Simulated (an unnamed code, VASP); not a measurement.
Given: the input of a run of VASP 6.6.1 on GaN.

The input POSCAR:

```
GaN
1.0
    0.0000000000      2.1063769354      2.1063769354
    2.1063769354      0.0000000000      2.1063769354
    2.1063769354      2.1063769354      0.0000000000
Ga N
1 1
Direct
    0.0000000000      0.0000000000      0.0000000000
    0.5000000000      0.5000000000      0.5000000000
```

Contents of INCAR.step1:

```
SYSTEM = GaN
  PREC = Accurate
  ENCUT = 1460
  ISMEAR = -1
  SIGMA = 0.05
  LREAL = .False.
  LASPH = .True.
  NELM = 120
  NBANDS = 16
  GGA = PE
  ALGO = Normal
  EDIFF = 1E-5
  LWAVE = .True.
  LCHARG = .False.
  GGA_COMPAT = .False.
```

INCAR.step2

```
SYSTEM = GaN
  PREC = Accurate
  ENCUT = 1460
  EDIFF = 1E-6
  ISMEAR = -1
  SIGMA = 0.05
  LREAL = .False.
  LASPH = .True.
  NELM = 120
  ALGO = Normal
  ISIF = 2
  LWAVE = .False.
  LCHARG = .False.
  METAGGA = R2SCAN
  LMIXTAU = .True.
  NBANDS = 16
  ISTART = 1
  GGA_COMPAT = .False.
```

File KPOINTS:

```
Automatic mesh
0
Gamma
  11 11 11
  0 0 0
```

Potentials or basis: VASP PAW PBE potentials, release 64 (Ga_d, N_h).

Command:

```console
$ cat potpaw_PBE.64/Ga_d/POTCAR potpaw_PBE.64/N_h/POTCAR > POTCAR
$ cp INCAR.step1 INCAR
$ mpirun -np 1 vasp_std > vasp.out
$ cp INCAR.step2 INCAR
$ mpirun -np 1 vasp_std > vasp.out
```

Task: Set up the same calculation for the unnamed code. Potentials there: unnamed-code PAW.

Result: As run (the cutoff follows the program's own potentials):

The input input.yaml:

```yaml
crystal:
  lattice:
    - [0.0, 2.1063769354, 2.1063769354]
    - [2.1063769354, 0.0, 2.1063769354]
    - [2.1063769354, 2.1063769354, 0.0]
  atoms:
    - { symbol: Ga, position: [0.0, 0.0, 0.0] }
    - { symbol: "N", position: [0.5, 0.5, 0.5] }
hamiltonian:
  xc: r2scan
  pseudopotentials: { kind: paw }
kpoints:
  mp_grid: { grid: [11, 11, 11] }
scf:
  occupations: { method: fermi_dirac, width: 0.05 }
output:
  forces: true
  stress: true
  eigenvalues: true
```

Potentials or basis: unnamed-code PAW.

Command:

```bash
$ dft run input.yaml --threads 2 --pin off --max-ram 5632MiB --backend cpu --events-out ev --progress --plain --runs-dir out
```

Both were run:

|  | VASP | unnamed code | unnamed code less VASP |
| --- | --- | --- | --- |
| gap on the k mesh at the Fermi level (eV) | 1.32 | 1.34 | +0.019 |
| least direct gap on the mesh (eV) | 3.45 | 3.42 | -0.028 |
| pressure (GPa) | 1.8 | 0.7 | -1.06 |

VASP's potentials were made for PBE, not for r2SCAN.

Noted on the unnamed code's run: odd divisions of the mesh miss points on the zone boundary, where band edges often lie, so the gap on the mesh can be too wide.

How long it took:

- unnamed code: 1.9 s of wall time on 2 threads of an AMD EPYC 7R43 (Zen 3), started by `dft run input.yaml --threads 2 --pin off --max-ram 5632MiB --backend cpu --events-out ev --progress --plain --runs-dir out`.

Each time is that of a single run on a shared host, so it is rough. A run may also have computed things that aren't shown. The unnamed code was a development build.
